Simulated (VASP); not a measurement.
A run of VASP 6.6.1 is set up as follows.

Contents of INCAR:

```
SYSTEM = Al2Au
PREC = Accurate ; ENCUT = 500
EDIFF = 1E-6 ; ISMEAR = -1
SIGMA = 0.1 ; LREAL = .False.
LASPH = .True. ; NELM = 120
ALGO = Normal ; ISIF = 2
LWAVE = .False. ; LCHARG = .False.
GGA = PS ; NBANDS = 16
GGA_COMPAT = .False.
```

KPOINTS

```
Automatic mesh
0
Gamma
  12 12 12
  0 0 0
```

Contents of POSCAR:

```
Al2Au
1.0
    3.0015531865      3.0015531865      0.0000000000
   -3.0015531865      3.0015531865      0.0000000000
    0.0000000000      3.0015531865      3.0015531865
Al Au
2 1
Direct
    0.2500000000      0.7500000000      0.5000000000
    0.7500000000      0.2500000000      0.5000000000
    0.0000000000      0.0000000000      0.0000000000
```

Potentials or basis: VASP PAW PBE potentials, release 64 (Al, Au).

Command:

```console
$ cat potpaw_PBE.64/Al/POTCAR potpaw_PBE.64/Au/POTCAR > POTCAR
$ mpirun -np 1 vasp_std > vasp.out
```

(1) Predict the band gap on the k mesh.

(2) Predict the pressure.

Answers

(1) zero (an odd number of electrons rules out a gap without spin polarisation).

(2) -0.2 GPa.

Caveat: the PAW data sets were made with another functional, which shifts forces and pressure a little; spin-orbit coupling is left out, which moves the levels of the heavy elements.

Time and hardware: the PBEsol single point behind this (3 atoms in its input) needed 38 s on one MPI rank of Intel Xeon (Emerald Rapids). The host was shared with other jobs, which can slow a run.
